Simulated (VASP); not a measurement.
A run of VASP 6.6.1:

INCAR

```
SYSTEM = Ag
PREC     = Accurate       ! precision mode
ENCUT    = 500            ! plane-wave cutoff, eV
EDIFF    = 1E-6           ! SCF threshold, eV
ISMEAR   = 0              ! smearing method
SIGMA    = 0.1            ! smearing width, eV
LREAL    = .FALSE.        ! projectors in reciprocal space
LASPH    = .TRUE.         ! aspherical terms in the spheres
NELM     = 120            ! most SCF steps
ALGO     = Normal         ! electronic algorithm
ISIF     = 2              ! what is computed and relaxed
LWAVE    = .FALSE.        ! write WAVECAR
LCHARG   = .FALSE.        ! write CHGCAR
GGA      = PE             ! functional
NBANDS   = 12             ! bands
GGA_COMPAT= .FALSE.
```

The input KPOINTS:

```
Automatic mesh
0
G
  18 18 18
  0 0 0
```

Contents of POSCAR:

```
Ag
1.0
    0.0000000000      2.0736507073      2.0736507073
    2.0736507073      0.0000000000      2.0736507073
    2.0736507073      2.0736507073      0.0000000000
Ag
1
Direct
    0.0000000000      0.0000000000      0.0000000000
```

Potentials or basis: VASP PAW PBE potentials, release 64 (Ag).

Run with:

```sh
$ cat potpaw_PBE.64/Ag/POTCAR > POTCAR
$ mpirun -np 1 vasp_std > vasp.out
```

Hardware: 1 thread of Intel Xeon 8481C, with other jobs on the host.

Question: Estimate the wall time of this run.

Answer: Wall time 20 s on 1 thread of Intel Xeon 8481C, on a shared host, peak memory 0.17 GiB. Counts: scf iterations 11, k points 195.
